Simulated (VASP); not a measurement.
Set up this calculation in VASP 6.6.1, as the native input.

```yaml
Task: single point
Functional: PBE
Potentials_or_basis: VASP PAW PBE potentials, release 64 (Cd, Se)
Cutoff: 500 eV
k_mesh: 4 × 4 × 4
Occupations: gaussian, width 0.1 eV
Spin: no spin polarisation
Dipole_correction: no
Further_INCAR_settings: ALGO = Normal; EDIFF = 1e-06; NBANDS = 26
```

The structure of CdSe lies in POSCAR:

```
CdSe
1.0
    4.3815180488      0.0000000000      0.0000000000
    0.0000000000      4.3815180488      0.0000000000
    0.0000000000      0.0000000000      6.1964022516
Cd Se
2 2
Direct
    0.0000000000      0.0000000000      0.0000000000
    0.5000000000      0.5000000000      0.5000000000
    0.0000000000      0.5000000000      0.2500000000
    0.5000000000      1.0000000000      0.7500000000
```

These files were run (other wordings do the same):

INCAR

```
SYSTEM = CdSe
  PREC = Accurate
  ENCUT = 500
  EDIFF = 1E-6
  ISMEAR = 0
  SIGMA = 0.1
  LREAL = .FALSE.
  LASPH = .TRUE.
  NELM = 120
  ALGO = Normal
  ISIF = 2
  LWAVE = .FALSE.
  LCHARG = .FALSE.
  GGA = PE
  NBANDS = 26
  GGA_COMPAT = .FALSE.
```

KPOINTS

```
regular mesh
0
G
  4 4 4
  0 0 0
```

Potentials or basis: VASP PAW PBE potentials, release 64 (Cd, Se).

The run is started by

```bash
$ cat potpaw_PBE.64/Cd/POTCAR potpaw_PBE.64/Se/POTCAR > POTCAR
$ mpirun -np 1 vasp_std > vasp.out
```

It gave:

```
Pressure               : 0.3 GPa
Band gap on the k mesh : 0.49 eV
```

Caveat: semilocal functionals underestimate gaps, and a narrow one can read as zero.

It took 40 s on 1 thread of Intel(R) Xeon(R) Processor (Emerald Rapids), on a shared host, peak memory 0.23 GiB.
